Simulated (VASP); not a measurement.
# SiO2 (P-3m1) in VASP: further runs

The runs below take SiO2 through single point, phonons, with PBE+D3(BJ), LDA.

Program: VASP 6.6.1. These are calculated values, not measurements. Logs are shortened: lines on timing, memory, paths and dates and some standing lists are left out, and cuts for length are marked.

## 1. The cell of the first run

The structure is trigonal, space group P-3m1 (No. 164). Conventional cell: a = 2.686 Å, b = 2.686 Å, c = 4.603 Å, α = 90.00°, β = 90.00°, γ = 120.00°. Within 2.4 Å of Si (site symmetry -3m) lie 6 O at 1.80 Å. O (site symmetry 3m) has 3 Si at 1.80 Å and 3 O at 2.40 Å within 2.4 Å.

## 2. Single point, PBE+D3(BJ)

Contents of POSCAR:

```
SiO2
1.0
    2.6864556753      0.0000000000      0.0000000000
   -1.3432278377      2.3265388609      0.0000000000
    0.0000000000      0.0000000000      4.6031815546
Si O
1 2
Direct
    0.0000000000      0.0000000000      0.0000000000
    0.6666666667      0.3333333333      0.8010855030
    0.3333333333      0.6666666667      0.1989144970
```

Contents of INCAR.step1:

```
ALGO = Normal
EDIFF = 1E-6
ENCUT = 520
GGA = PE
ISIF = 2
ISMEAR = 0
IVDW = 12
LASPH = T
LCHARG = T
LREAL = F
LWAVE = F
NBANDS = 15
NELM = 100
PREC = Accurate
SIGMA = 0.02
```

Contents of KPOINTS.step1:

```
k-points
0
Gamma
  12 12 6
```

Contents of INCAR.step2:

```
ALGO = Normal
EDIFF = 1E-6
ENCUT = 520
GGA = PE
ICHARG = 11
ISIF = 2
ISMEAR = -5
IVDW = 12
LASPH = T
LCHARG = F
LORBIT = 11
LREAL = F
LWAVE = F
NBANDS = 15
NEDOS = 2001
NELM = 100
PREC = Accurate
SIGMA = 0.02
```

Contents of KPOINTS.step2:

```
k-points
0
Gamma
  18 18 9
```

Potentials or basis: VASP PAW PBE potentials, release 64 (Si, O).

Command:

```console
$ cat potpaw_PBE.64/Si/POTCAR potpaw_PBE.64/O/POTCAR > POTCAR
$ cp INCAR.step1 INCAR
$ cp KPOINTS.step1 KPOINTS
$ mpirun -np 1 vasp_std > vasp.out
$ cp INCAR.step2 INCAR
$ cp KPOINTS.step2 KPOINTS
$ mpirun -np 1 vasp_std > vasp.out
```

OUTCAR:

```text
EDIFF = 1E-6
   ENCUT = 520
   GGA = PE
   ICHARG = 11
   ISIF = 2
   ISMEAR = -5
   IVDW = 12
   LASPH = T
   LORBIT = 11
   LREAL = F
   NELM = 100
   PREC = Accurate
 IVDW          = 12

 ion  position               nearest neighbor table
   1  0.000  0.000  0.000-   2 1.80   3 1.80   3 1.80   2 1.80   2 1.80   3 1.80
   2  0.667  0.333  0.801-   1 1.80   1 1.80   1 1.80
   3  0.333  0.667  0.199-   1 1.80   1 1.80   1 1.80

  LATTYP: Found a hexagonal cell.
 ALAT       =     2.6864556753
 C/A-ratio  =     1.7134775745

  Lattice vectors:

 A1 = (   2.6864556753,   0.0000000000,   0.0000000000)
 A2 = (  -1.3432278377,   2.3265388609,   0.0000000000)
 A3 = (   0.0000000000,   0.0000000000,   4.6031815546)

Analysis of symmetry for initial positions (statically):
=====================================================================
 Subroutine PRICEL returns:
 Original cell was already a primitive cell.

 Routine SETGRP: Setting up the symmetry group for a
 hexagonal supercell.

 Subroutine GETGRP returns: Found 12 space group operations
 (whereof 12 operations were pure point group operations)
 out of a pool of 24 trial point group operations.

The static configuration has the point symmetry D_3d.

Analysis of symmetry for dynamics (positions and initial velocities):
=====================================================================
 Subroutine PRICEL returns:
 Original cell was already a primitive cell.

 Routine SETGRP: Setting up the symmetry group for a
 hexagonal supercell.

 Subroutine GETGRP returns: Found 12 space group operations
 (whereof 12 operations were pure point group operations)
 out of a pool of 24 trial point group operations.

The dynamic configuration has the point symmetry D_3d.

 Subroutine INISYM returns: Found 12 space group operations
 (whereof 12 operations are pure point group operations),
 and found     1 'primitive' translations

----------------------------------------------------------------------------------------

                                     Primitive cell

  volume of cell :      28.7705

  direct lattice vectors                    reciprocal lattice vectors
     2.686455675  0.000000000  0.000000000     0.372237670  0.214911519  0.000000000
    -1.343227838  2.326538861  0.000000000     0.000000000  0.429823037  0.000000000
     0.000000000  0.000000000  4.603181555     0.000000000  0.000000000  0.217241051

  length of vectors
     2.686455675  2.686455675  4.603181555     0.429823037  0.429823037  0.217241051

  position of ions in fractional coordinates (direct lattice)
     0.000000000  0.000000000  0.000000000
     0.666666667  0.333333333  0.801085503
     0.333333333  0.666666667  0.198914497

  ion indices of the primitive-cell ions
   primitive index   ion index
                 1           1
                 2           2
                 3           3

----------------------------------------------------------------------------------------

 KPOINTS: k-points

Automatic generation of k-mesh.
 Grid dimensions read from file:
 generate k-points for:   18   18    9

 Generating k-lattice:

  Cartesian coordinates                     Fractional coordinates (reciprocal lattice)
     0.020679871  0.011939529  0.000000000     0.055555556  0.000000000  0.000000000
     0.000000000  0.023879058  0.000000000     0.000000000  0.055555556  0.000000000
     0.000000000  0.000000000  0.024137895     0.000000000  0.000000000  0.111111111

  Length of vectors
     0.023879058  0.023879058  0.024137895

  Shift w.r.t. Gamma in fractional coordinates (k-lattice)
     0.000000000  0.000000000  0.000000000

 TETIRR: Found   4263 inequivalent tetrahedra from    17496

 Subroutine IBZKPT returns following result:
 ===========================================

 Found    293 irreducible k-points:

 Following reciprocal coordinates:
            Coordinates               Weight
  0.000000  0.000000  0.000000      1.000000
  0.055556  0.000000  0.000000      6.000000
  0.111111  0.000000  0.000000      6.000000
  0.166667  0.000000  0.000000      6.000000
  0.222222  0.000000  0.000000      6.000000
  0.277778  0.000000  0.000000      6.000000
[... 16 lines left out ...]
  0.333333  0.111111  0.000000     12.000000
  0.388889  0.111111  0.000000     12.000000
 [... further k-points ...]
   k-points           NKPTS =    293   k-points in BZ     NKDIM =    293   number of bands    NBANDS=     15
   number of dos      NEDOS =   2001   number of ions     NIONS =      3
   total plane-waves  NPLWV =  14400
   dimension x,y,z NGX =    20 NGY =   20 NGZ =   36
   dimension x,y,z NGXF=    40 NGYF=   40 NGZF=   72
   ions per type =               1   2
   NGX,Y,Z   is equivalent  to a cutoff of  12.38, 12.38, 13.00 a.u.
   NGXF,Y,Z  is equivalent  to a cutoff of  24.75, 24.75, 26.00 a.u.
 SYSTEM =  unknown system
   PREC   = accura    normal or accurate (medium, high low for compatibility)
   ISTART =      0    job   : 0-new  1-cont  2-samecut
   ICHARG =     11    charge: 1-file 2-atom 10-const
   ISPIN  =      1    spin polarized calculation?
   LNONCOLLINEAR =      F non collinear calculations
   LSORBIT =      F    spin-orbit coupling
   LASPH  =      T    aspherical Exc in radial PAW
   ENCUT  =  520.0 eV  38.22 Ry    6.18 a.u.   5.00  5.00  8.56*2*pi/ulx,y,z
   NELM   =    100;   NELMIN=  2; NELMDL=  0     # of ELM steps
   EDIFF  = 0.1E-05   stopping-criterion for ELM
   LREAL  =      F    real-space projection
   EDIFFG = 0.1E-04   stopping-criterion for IOM
   NSW    =      0    number of steps for IOM
   IBRION =     -1    ionic relax: 0-MD 1-quasi-New 2-CG
   NFREE  =      0    steps in history (QN), initial steepest desc. (CG)
   ISIF   =      2    stress and relaxation
   ISYM   =      2    0-nonsym 1-usesym 2-fastsym
   POTIM  = 0.5000    time-step for ionic-motion
   TEBEG  =    0.0;   TEEND  =   0.0 temperature during run
   PSTRESS=    0.0 pullay stress
   NELECT =      16.0000    total number of electrons
   NUPDOWN=      -1.0000    fix difference up-down
   EMIN   =  10.00;   EMAX   =-10.00  energy-range for DOS
   EFERMI =   0.00;   METHOD = LEGACY
   ISMEAR =    -5;   SIGMA  =   0.02  broadening in eV -4-tet -1-fermi 0-gaus
   EFERMI_NEDOS =   21; number of points for ismear=-14 and -15
   IALGO  =     38    algorithm
   IMIX   =      4    mixing-type and parameters
     AMIX     =   0.40;   BMIX     =  1.00
     AMIX_MAG =   1.60;   BMIX_MAG =  1.00
  volume/ion in A,a.u.               =       9.59        64.72
  Fermi-wavevector in a.u.,A,eV,Ry     =   1.346270  2.544081 24.659778  1.812443
  Thomas-Fermi vector in A             =   2.474115
   LORBIT       =     11    0 simple, 1 ext, 2 COOP (PROOUT), +10 PAW based schemes
   GGA     = PE    functional components
   LHFCALC =     F    Hartree Fock is set to
   AEXX    =    0.0000 exact exchange contribution
   IVDW    =    12    specifies the selected vdW correction
   LEPSILON=     F    determine dielectric tensor
   LRPA    =     F    only Hartree local field effects (RPA)
 non-spin polarized calculation
 Fermi weights with tetrahedron method with Bloechl corrections
  energy-cutoff  :      520.00
  volume of cell :       28.77
 maximum number of plane-waves:       801

 number of electron      15.9999993 magnetization

 Free energy of the ion-electron system (eV)
  ---------------------------------------------------
  ext. energy  EPLUGINS =         0.00000000
  ---------------------------------------------------
  free energy    TOTEN  =       -22.72582217 eV

  energy without entropy =      -22.72582217  energy(sigma->0) =      -22.72582217

 E-fermi :   4.1657     XC(G=0): -10.7439

 val. band max:        4.1535818606   @ k =   0.1111   0.1111   0.0000
 cond. band min:      10.2779278018   @ k =   0.0000   0.0000   0.0000
 fundamental gap:      6.1243459412
 Fermi energy:         4.1656968605

 k-point     1 :       0.0000    0.0000    0.0000
  band No.  band energies     occupation
      1     -17.3671      2.00000
      2     -13.4654      2.00000
      3      -1.2154      2.00000
      4       1.8193      2.00000
      5       1.8193      2.00000
      6       2.9169      2.00000
      7       2.9169      2.00000
      8       3.8887      2.00000
      9      10.2779      0.00000
     10      12.3420      0.00000
     11      17.3507      0.00000
     12      17.3508      0.00000
     13      17.9142      0.00000
     14      20.7286      0.00000
     15      20.7286      0.00000

 k-point     2 :       0.0556    0.0000    0.0000
  band No.  band energies     occupation
      1     -17.3126      2.00000
      2     -13.4444      2.00000
      3      -1.1797      2.00000
      4       1.5139      2.00000
      5       1.7339      2.00000
      6       2.7279      2.00000
      7       2.9289      2.00000
      8       3.9685      2.00000
      9      10.4993      0.00000
     10      12.5249      0.00000
     11      16.8745      0.00000
     12      17.4554      0.00000
     13      18.2951      0.00000
     14      20.3950      0.00000
     15      20.8503      0.00000
[... 365 lines left out ...]
      3      -3.5756      2.00000
      4      -1.8776      2.00000
      5      -0.3301      2.00000
      6       1.4039      2.00000
      7       2.2319      2.00000
      8       3.5173      2.00000
      9      12.8141      0.00000
     10      14.9091      0.00000
     11      16.8413      0.00000
     12      17.9508      0.00000
     13      18.5642      0.00000
     14      19.5566      0.00000
     15      21.4189      0.00000

 k-point    24 :       0.3889    0.1111    0.0000
  band No.  band energies     occupation
      1     -14.6031      2.00000
      2     -13.3154      2.00000
      3      -3.9811      2.00000
      4      -2.0479      2.00000
      5      -0.5052      2.00000
      6       1.4997      2.00000
      7       2.3373      2.00000
      8       3.2522      2.00000
      9      12.6426      0.00000
     10      15.0253      0.00000
     11      16.5961      0.00000
     12      18.3905      0.00000
     13      18.9470      0.00000
     14      19.5607      0.00000
     15      21.3183      0.00000

 [... further k-points ...]

------------------------ aborting loop because EDIFF is reached ----------------------------------------

 Edisp (eV)   -0.55989

 E8    (eV) :    -0.1877

  FORCE on cell =-STRESS in cart. coord.  units (eV):
  Direction    XX          YY          ZZ          XY          YZ          ZX
  --------------------------------------------------------------------------------------
  -------------------------------------------------------------------------------------
  Total       0.14740     0.14740    -0.02752    -0.00000     0.00000     0.00000
  in kB       8.20831     8.20831    -1.53272    -0.00000     0.00000     0.00000
  external pressure =        4.96 kB  Pullay stress =        0.00 kB

 VOLUME and BASIS-vectors are now :
 -----------------------------------------------------------------------------
  energy-cutoff  :      520.00
  volume of cell :       28.77
      direct lattice vectors                 reciprocal lattice vectors
     2.686455675  0.000000000  0.000000000     0.372237670  0.214911519  0.000000000
    -1.343227838  2.326538861  0.000000000     0.000000000  0.429823037  0.000000000
     0.000000000  0.000000000  4.603181555     0.000000000  0.000000000  0.217241051

 POSITION                                       TOTAL-FORCE (eV/Angst)
 -----------------------------------------------------------------------------------
      0.00000      0.00000      0.00000        -0.000000      0.000000      0.000000
      1.34323      0.77551      3.68754         0.000000     -0.000000     -0.014237
     -0.00000      1.55103      0.91564         0.000000      0.000000      0.014237
 -----------------------------------------------------------------------------------
    total drift:                                0.000000     -0.000000     -0.000000

  FREE ENERGIE OF THE ION-ELECTRON SYSTEM (eV)
  ---------------------------------------------------
  free  energy   TOTEN  =       -23.2857143672 eV

  energy  without entropy=      -23.2857143672  energy(sigma->0) =      -23.28571437

 total charge

# of ion       s       p       d       tot
------------------------------------------
    1        0.603   0.874   0.000   1.477
    2        1.566   3.608   0.000   5.173
    3        1.566   3.608   0.000   5.173
--------------------------------------------------
tot          3.734   8.089   0.000  11.824
```

It took 34 s on 1 thread of Intel Xeon 6975P-C (Granite Rapids), shared host; peak memory 0.23 GiB.

Results:

- Valence electrons inside the program's atomic spheres: Si 1.48; O 5.17
- Dispersion energy per atom: -0.187 eV

## 3. Single point, LDA

POSCAR is that of step 2.

Contents of INCAR.step1:

```
SYSTEM = SiO2
PREC     = Accurate       ! precision mode
ENCUT    = 520            ! plane-wave cutoff, eV
EDIFF    = 1E-6           ! SCF threshold, eV
ISMEAR   = 0              ! smearing method
SIGMA    = 0.02           ! smearing width, eV
LREAL    = .False.        ! projectors in reciprocal space
LASPH    = .True.         ! aspherical terms in the spheres
NELM     = 60             ! most SCF steps
ALGO     = Normal         ! electronic algorithm
ISIF     = 2              ! what is computed and relaxed
LWAVE    = .False.        ! write WAVECAR
LCHARG   = .True.         ! write CHGCAR
GGA      = CA             ! functional
NBANDS   = 15             ! bands
```

Contents of KPOINTS.step1:

```
Automatic mesh
0
Gamma
  12 12 6
  0 0 0
```

Contents of INCAR.step2:

```
SYSTEM = SiO2
PREC     = Accurate       ! precision mode
ENCUT    = 520            ! plane-wave cutoff, eV
EDIFF    = 1E-6           ! SCF threshold, eV
ISMEAR   = -5             ! smearing method
SIGMA    = 0.02           ! smearing width, eV
LREAL    = .False.        ! projectors in reciprocal space
LASPH    = .True.         ! aspherical terms in the spheres
NELM     = 60             ! most SCF steps
ALGO     = Normal         ! electronic algorithm
ISIF     = 2              ! what is computed and relaxed
LWAVE    = .False.        ! write WAVECAR
LCHARG   = .False.        ! write CHGCAR
GGA      = CA             ! functional
LORBIT   = 11             ! projections on sites
NEDOS    = 2001           ! points of the DOS
ICHARG   = 11             ! starting density
```

Contents of KPOINTS.step2:

```
Automatic mesh
0
Gamma
  18 18 9
  0 0 0
```

Potentials or basis: VASP PAW LDA potentials, release 64 (Si, O).

Command:

```console
$ cat potpaw_LDA.64/Si/POTCAR potpaw_LDA.64/O/POTCAR > POTCAR
$ cp INCAR.step1 INCAR
$ cp KPOINTS.step1 KPOINTS
$ mpirun -np 1 vasp_std > vasp.out
$ cp INCAR.step2 INCAR
$ cp KPOINTS.step2 KPOINTS
$ mpirun -np 1 vasp_std > vasp.out
```

Run time: 30 s. Hardware: 1 thread of Intel Xeon 6975P-C (Granite Rapids), shared host; peak memory 0.2 GiB.

The run converged. Its results:

* Valence electrons inside the program's atomic spheres: Si 1.49; O 5.14

Levels at points of the mesh, in eV from the valence-band top:
| k point | band 4 | band 5 | band 6 | band 7 | band 8 | band 9 | band 10 | band 11 | band 12 |
| --- | --- | --- | --- | --- | --- | --- | --- | --- | --- |
| (0.00, 0.00, 0.00) | -2.36 | -2.36 | -1.26 | -1.26 | -0.29 | 6.02 | 8.05 | 12.94 | 12.94 |
| (0.50, 0.00, 0.00) | -6.43 | -4.16 | -2.30 | -1.66 | -1.23 | 7.49 | 10.04 | 11.95 | 14.21 |

## 4. Phonons, PBE+D3(BJ)

Contents of INCAR:

```
ALGO = Normal
EDIFF = 1E-8
ENCUT = 520
GGA = PE
IBRION = 6
ISIF = 2
ISMEAR = 0
IVDW = 12
LASPH = T
LCHARG = F
LREAL = F
LWAVE = F
NELM = 60
NFREE = 2
NSW = 1
POTIM = 0.015
PREC = Accurate
SIGMA = 0.01
```

Contents of KPOINTS:

```
k-points
0
Gamma
  12 12 6
```

POSCAR is that of step 3.

Potentials or basis: VASP PAW PBE potentials, release 64 (Si, O).

Command:

```console
$ cat potpaw_PBE.64/Si/POTCAR potpaw_PBE.64/O/POTCAR > POTCAR
$ mpirun -np 1 vasp_std > vasp.out
```

OUTCAR:

```text
EDIFF = 1E-8
   ENCUT = 520
   GGA = PE
   IBRION = 6
   ISIF = 2
   ISMEAR = 0
   IVDW = 12
   LASPH = T
   LREAL = F
   NELM = 60
   NFREE = 2
   NSW = 1
   POTIM = 0.015
   PREC = Accurate
 IVDW          = 12

 ion  position               nearest neighbor table
   1  0.000  0.000  0.000-   2 1.80   3 1.80   3 1.80   2 1.80   2 1.80   3 1.80
   2  0.667  0.333  0.801-   1 1.80   1 1.80   1 1.80
   3  0.333  0.667  0.199-   1 1.80   1 1.80   1 1.80

[... 938 lines left out ...]
  y     0.00000     0.00000     0.00000     0.00000     0.00000     0.00000
  z     0.00000     0.00000     0.00000     0.00000     0.00000     0.00000

 INTERNAL STRAIN TENSOR FOR ION    3 for displacements in x,y,z  (eV/Angst):
          X           Y           Z          XY          YZ          ZX
  --------------------------------------------------------------------------------
  x     0.00000    -0.00000     0.00000    -3.18337     0.00000   -15.48738
  y    -3.18337     3.18337     0.00000    -0.00000   -15.48738     0.00000
  z   -10.11155   -10.11155   -24.11518     0.00000    -0.00000    -0.00000

 Eigenvectors and eigenvalues of the dynamical matrix
 ----------------------------------------------------

   1 f  =   24.995313 THz   157.050184 2PiTHz  833.753898 cm-1   103.372262 meV
             X         Y         Z           dx          dy          dz
      0.000000  0.000000  0.000000     0.000000    0.000000   -0.729822
      1.343228  0.775513  3.687542     0.000000    0.000000    0.483405
     -0.000000  1.551026  0.915640    -0.000000   -0.000000    0.483405
[... 43 lines left out ...]
   9 f/i=    0.002436 THz     0.015304 2PiTHz    0.081244 cm-1     0.010073 meV
             X         Y         Z           dx          dy          dz
      0.000000  0.000000  0.000000    -0.083213   -0.678493    0.000000
      1.343228  0.775513  3.687542    -0.062826   -0.512264    0.000000
     -0.000000  1.551026  0.915640    -0.062826   -0.512264    0.000000

 ELASTIC MODULI CONTR FROM IONIC RELAXATION (kBar)
 Direction    XX          YY          ZZ          XY          YZ          ZX
 --------------------------------------------------------------------------------
 XX        -472.1675   -341.0133   -969.6831      0.0000   -319.0381      0.0000
 YY        -341.0133   -472.1675   -969.6831      0.0000    319.0381     -0.0000
 ZZ        -969.6831   -969.6831  -2312.6106      0.0000     -0.0000     -0.0000
 XY           0.0000      0.0000      0.0000    -65.5771     -0.0000   -319.0380
 YZ        -319.0381    319.0381     -0.0000     -0.0000  -1552.1472      0.0000
 ZX           0.0000     -0.0000     -0.0000   -319.0380      0.0000  -1552.1469
 --------------------------------------------------------------------------------
```

OSZICAR:

```text
N       E                     dE             d eps       ncg     rms          rms(c)
DAV:   1     0.647948897247E+02    0.64795E+02   -0.89347E+03  2480   0.123E+03
DAV:   2    -0.216914275070E+02   -0.86486E+02   -0.78932E+02  3204   0.259E+02
DAV:   3    -0.248135086781E+02   -0.31221E+01   -0.31061E+01  3096   0.508E+01
[... 99 lines left out ...]
DAV:   6    -0.227232238921E+02    0.12073E-05   -0.78946E-06  3164   0.332E-02    0.519E-03
DAV:   7    -0.227232238823E+02    0.97946E-08   -0.72871E-07  3048   0.132E-02    0.262E-03
DAV:   8    -0.227232239352E+02   -0.52901E-07   -0.17264E-07  2996   0.442E-03    0.128E-03
DAV:   9    -0.227232239043E+02    0.30959E-07   -0.71248E-08  3028   0.294E-03    0.246E-04
DAV:  10    -0.227232239090E+02   -0.47642E-08   -0.61358E-09  1736   0.896E-04
   9 F= -.23283277E+02 E0= -.23283277E+02  d E =-.103253E-19
```

Run time: 2.5 min. Hardware: 1 thread of Intel Xeon 6975P-C (Granite Rapids), shared host; peak memory 0.38 GiB.

What came out:

```yaml
Highest_phonon_frequency_at_Γ_LO-TO_splitting_left_out: 834 cm⁻¹
Dispersion_energy_per_atom: -0.187 eV
```

Phonon frequencies in cm⁻¹ (negative: imaginary):
```csv
q point,frequencies
"(0.000, 0.000, 0.000)",0 0 0 541 541 561 561 690 834
```
